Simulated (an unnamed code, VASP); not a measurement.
# One calculation of SnO2, two programs

```xyz
12
Lattice="-3.1904 3.3392 3.3392 3.1904 -3.3392 3.3392 3.2421 3.2852 -3.3933" Properties=species:S:1:pos:R:3 pbc="T T T"
Sn    0.0387    4.9683    1.6290
Sn    3.2033   -1.6831    1.6561
Sn    1.6210    1.6426    1.6426
Sn   -1.5952    1.6696    1.6696
O     1.6259    1.6474   -0.4027
O     3.2396    2.9107    1.6236
O     4.8421    1.6204   -0.4297
O     3.2188    0.3474    1.6345
O     0.0233    2.9378    1.6507
O     0.0025    0.3744    1.6615
O    -1.6001    1.6647    3.7149
O     1.6162    1.6377    3.6878
```

Alike in both runs: task single point; functional LDA; k mesh 6 × 6 × 6; occupations gaussian, width 0.02 eV; no spin polarisation.

```csv
,VASP,unnamed code
version,VASP 6.6.1,unnamed code
potentials or method,"VASP PAW LDA potentials, release 64 (Sn_d, O)","scalar-relativistic, plane waves, PAW"
plane-wave cutoff (eV),520,420
valence electrons in the cell,104,104
```

The unnamed code gave:

```
gap on the k mesh at the Fermi level (eV)                     : 1.13
least direct gap on the mesh (eV)                             : 1.13
pressure (GPa)                                                : -0.4
traceless stress, the component that is largest in VASP (GPa) : 2.53
rms of the force components (eV/Å)                            : 0.001
```

What did VASP give for the same quantities?

gap on the k mesh at the Fermi level (eV): 1.16; least direct gap on the mesh (eV): 1.16; pressure (GPa): 0.7; traceless stress, the component that is largest in VASP (GPa): 2.41; rms of the force components (eV/Å): 0.009.

LDA's correlation is that of Perdew and Zunger in VASP and of Perdew and Wang (1992) in the unnamed code. Atom by atom the forces differ by 0.008 eV/Å (rms over components). The unnamed code's warnings: structure snapped to symmetry.

How long it took:

|  | VASP | unnamed code |
| --- | --- | --- |
| wall time | not given | 31 s |
| run on | 4 cores (one MPI rank each) | 2 threads |
| processor | virtual AMD Turin | Intel Xeon 6975P-C (Granite Rapids) |
| launch command | `mpirun -np 4 vasp_std > vasp.out` | `dft run input.yaml --threads 2 --pin off --max-ram 5120MiB --backend cpu --events-out ev --progress --plain --runs-dir out` |

Each time is that of a single run on a host shared with other jobs, which can slow it. A time includes anything else that the run computed. The unnamed code was a development build.
